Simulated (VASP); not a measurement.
# Hf5Te (P4/mmm) in VASP: further runs, part 2 of 2

VASP 6.6.1.

**5. Relaxation of cell and atoms, PBE**

This run uses another cell than the first one, of 26.21 Å³/atom.

The input, INCAR:

```
SYSTEM = Hf5Te
  PREC = Accurate
  ENCUT = 600
  EDIFF = 1E-6
  ISMEAR = 0
  SIGMA = 0.1
  LREAL = .FALSE.
  LASPH = .TRUE.
  NELM = 80
  ALGO = Fast
  ISIF = 3
  LWAVE = .FALSE.
  LCHARG = .FALSE.
  GGA = PE
  IBRION = 2
  NSW = 90
  EDIFFG = -0.04
```

The input, KPOINTS:

```
Automatic mesh
0
G
  4 4 6
  0 0 0
```

The input, POSCAR:

```
Hf5Te
1.0
    6.8038884960      0.0000000000      0.0000000000
    0.0000000000      6.8038884960      0.0000000000
    0.0000000000      0.0000000000      3.3976696305
Hf Te
5 1
Direct
    0.7454927361      0.7454927361      0.5000000000
    0.2545072639      0.2545072639      0.5000000000
    0.2545072639      0.7454927361      0.5000000000
    0.7454927361      0.2545072639      0.5000000000
    0.5000000000      0.5000000000      0.0000000000
    0.0000000000      0.0000000000      0.0000000000
```

Potentials or basis: VASP PAW PBE potentials, release 64 (Hf_pv, Te).

Launch:

```bash
cat potpaw_PBE.64/Hf_pv/POTCAR potpaw_PBE.64/Te/POTCAR > POTCAR
mpirun -np 1 vasp_std > vasp.out
```

OUTCAR:

```text
SYSTEM = Hf5Te
   PREC = Accurate
   ENCUT = 600
   EDIFF = 1E-6
   ISMEAR = 0
   LREAL = .FALSE.
   LASPH = .TRUE.
   NELM = 80
   ISIF = 3
   GGA = PE
   IBRION = 2
   NSW = 90
   EDIFFG = -0.04

 ion  position               nearest neighbor table
   1  0.745  0.745  0.500-   5 2.91   5 2.91   6 2.98   6 2.98   3 3.34   4 3.34   3 3.46   4 3.46

   2  0.255  0.255  0.500-   5 2.91   5 2.91   6 2.98   6 2.98   3 3.34   4 3.34   3 3.46   4 3.46

   3  0.255  0.745  0.500-   5 2.91   5 2.91   6 2.98   6 2.98   1 3.34   2 3.34   2 3.46   1 3.46

   4  0.745  0.255  0.500-   5 2.91   5 2.91   6 2.98   6 2.98   1 3.34   2 3.34   2 3.46   1 3.46

   5  0.500  0.500  0.000-   1 2.91   2 2.91   3 2.91   4 2.91   1 2.91   2 2.91   3 2.91   4 2.91

   6  0.000  0.000  0.000-   1 2.98   2 2.98   3 2.98   4 2.98   1 2.98   2 2.98   3 2.98   4 2.98

  LATTYP: Found a simple tetragonal cell.
 ALAT       =     6.8038884960
 C/A-ratio  =     0.4993717390

  Lattice vectors:

 A1 = (   6.8038884960,   0.0000000000,   0.0000000000)
 A2 = (   0.0000000000,   6.8038884960,   0.0000000000)
 A3 = (   0.0000000000,   0.0000000000,   3.3976696305)

Analysis of symmetry for initial positions (statically):
[... 169 lines left out ...]
 maximum number of plane-waves:      5296
   NGX = 27   NGY = 27   NGZ = 13

--------------------------------------- Ionic step        1  -------------------------------------------

 number of electron      56.0000012 magnetization

 Free energy of the ion-electron system (eV)
  ---------------------------------------------------
  ext. energy  EPLUGINS =         0.00000000
  ---------------------------------------------------
  free energy    TOTEN  =       -50.16704693 eV

  energy without entropy =      -50.13020457  energy(sigma->0) =      -50.14862575

------------------------ aborting loop because EDIFF is reached ----------------------------------------

  FORCE on cell =-STRESS in cart. coord.  units (eV):
  Direction    XX          YY          ZZ          XY          YZ          ZX
  --------------------------------------------------------------------------------------
  -------------------------------------------------------------------------------------
  Total       -0.2396567     -0.2396567     -1.2018310      0.0000000      0.0000000     -0.0000000
  in kB       -2.4412067     -2.4412067    -12.2421715      0.0000000      0.0000000     -0.0000000
  external PRESSURE =      -5.7081950 kB  Pullay stress =       0.0000000 kB
[... 107 lines left out ...]
--------------------------------------- Ionic step        4  -------------------------------------------

 number of electron      56.0000005 magnetization

 Free energy of the ion-electron system (eV)
  ---------------------------------------------------
  ext. energy  EPLUGINS =         0.00000000
  ---------------------------------------------------
  free energy    TOTEN  =       -50.17422822 eV

  energy without entropy =      -50.14008407  energy(sigma->0) =      -50.15715614

 E-fermi :   4.6572     XC(G=0): -10.4010

 val. band max:        4.6492628016   @ k =   0.5000   0.5000   0.3333
 cond. band min:       4.6671259393   @ k =   0.5000   0.5000   0.1667
 fundamental gap:      0.0178631377
 Fermi energy:         4.6572322816

 k-point     1 :       0.0000    0.0000    0.0000
  band No.  band energies     occupation
      1     -26.4775      2.00000
      2     -26.4775      2.00000
      3     -26.4423      2.00000
      4     -26.4208      2.00000
      5     -26.2383      2.00000
      6     -26.2383      2.00000
[... 886 lines left out ...]
  FREE ENERGIE OF THE ION-ELECTRON SYSTEM (eV)
  ---------------------------------------------------
  free  energy   TOTEN  =       -50.1742282151 eV

  energy  without entropy=      -50.1400840718  energy(sigma->0) =      -50.15715614

 reached required accuracy - stopping structural energy minimisation
```

OSZICAR:

```text
N       E                     dE             d eps       ncg     rms          rms(c)
DAV:   1     0.269816303503E+03    0.26982E+03   -0.32613E+04  1608   0.173E+03
DAV:   2    -0.318818098305E+02   -0.30170E+03   -0.29741E+03  1828   0.398E+02
DAV:   3    -0.537360221417E+02   -0.21854E+02   -0.21365E+02  2183   0.590E+01
[... 48 lines left out ...]
RMM:   4    -0.501742492659E+02    0.46194E-04   -0.16730E-03  2076   0.174E-01    0.199E-01
RMM:   5    -0.501742725798E+02   -0.23314E-04   -0.30903E-04  2107   0.709E-02    0.967E-02
RMM:   6    -0.501742213718E+02    0.51208E-04   -0.20790E-04  1807   0.631E-02    0.485E-02
RMM:   7    -0.501742271998E+02   -0.58281E-05   -0.67320E-05  2065   0.279E-02    0.245E-02
RMM:   8    -0.501742281646E+02   -0.96482E-06   -0.13260E-05  1344   0.120E-02    0.184E-02
RMM:   9    -0.501742282151E+02   -0.50487E-07   -0.80159E-06  1210   0.806E-03
   4 F= -.50174228E+02 E0= -.50157156E+02  d E =-.201668E-02
```

Wall time 8.2 min (1 thread of Intel Xeon Platinum 8259CL at 2.50GHz (Skylake/Cascade Lake), shared host); peak memory 0.37 GiB.

Results:

```
Free energy                           : -50.1742 eV
Relaxed volume                        : 26.01 Å³/atom
Relaxed cell                          : a = 6.813 Å, b = 6.813 Å, c = 3.362 Å, α = 90.00°, β = 90.00°, γ = 90.00°
Space group after relaxing (to 0.1 Å) : P4/mmm (No. 123)
Energy gained by relaxing             : 1.2 meV/atom
Ionic steps                           : 4
Pressure after relaxing               : 0.1 GPa
Largest force after relaxing          : 0.005 eV/Å
Band gap on the k mesh                : zero (bands 28 and 29 overlap by 0.89 eV)
```

Forces on the atoms (eV/Å):
```
Hf   0.004  0.004  0.000
Hf  -0.004 -0.004  0.000
Hf  -0.004  0.004  0.000
Hf   0.004 -0.004  0.000
Hf   0.000  0.000  0.000
Te   0.000  0.000  0.000
```

Step by step:
```tsv
step	energy change (eV)	largest force (eV/Å)	pressure (GPa)	volume (Å³)
1	0.0000	0.0681	-0.57	157.29
2	-0.0046	0.0528	0.55	155.17
3	-0.0052	0.0566	0.26	155.68
4	-0.0072	0.0050	0.07	156.05
```

Final structure:
```
CELL_PARAMETERS angstrom
6.81304 0.00000 0.00000
0.00000 6.81304 0.00000
0.00000 0.00000 3.36182
ATOMIC_POSITIONS crystal
Hf 0.74611 0.74611 0.50000
Hf 0.25389 0.25389 0.50000
Hf 0.25389 0.74611 0.50000
Hf 0.74611 0.25389 0.50000
Hf 0.50000 0.50000 0.00000
Te 0.00000 0.00000 0.00000
```

Caveat: spin-orbit coupling is left out, which moves the levels of the heavy elements.

**6. Summary**

| task | cell | k mesh | cutoff (eV) | gap on the mesh (eV) | pressure (GPa) | largest force (eV/Å) |
| --- | --- | --- | --- | --- | --- | --- |
| single point | a = 6.823, b = 6.823, c = 3.367 Å, 6 atoms, atomic positions A | 4 × 4 × 6 | 520 | none | -0.3 | 0.01 |
| single point | a = 6.804, b = 6.804, c = 3.398 Å, 6 atoms, atomic positions B | 4 × 4 × 4 | 520 | none | -0.3 | 0.01 |
| single point | a = 5.162, b = 5.162, c = 6.150 Å, 6 atoms, atomic positions C | 4 × 4 × 4 | 520 | none | 10.6 | 9.36 |
| relaxation of cell and atoms | relaxed from a = 6.804, b = 6.804, c = 3.398 Å, 6 atoms, atomic positions B | 4 × 4 × 6 | 600 | none | 0.1 | - |

Alike in all rows: level PBE; potentials or basis VASP PAW PBE potentials, release 64 (Hf_pv, Te); no spin polarisation; smearing gaussian 0.1 eV.

Caveats: some runs use coarse meshes; spin-orbit coupling is left out, which moves the levels of the heavy elements; the stress differs along the axes, from -16 to 24 GPa (at least some runs); forces of over 1 eV/Å act on the atoms, so gaps and moduli don't describe the material at rest (at least some runs).

Absolute energies hang on the potentials; compare differences alone.

The gap in the log of VASP goes by the Fermi energy; the results here count the filled bands.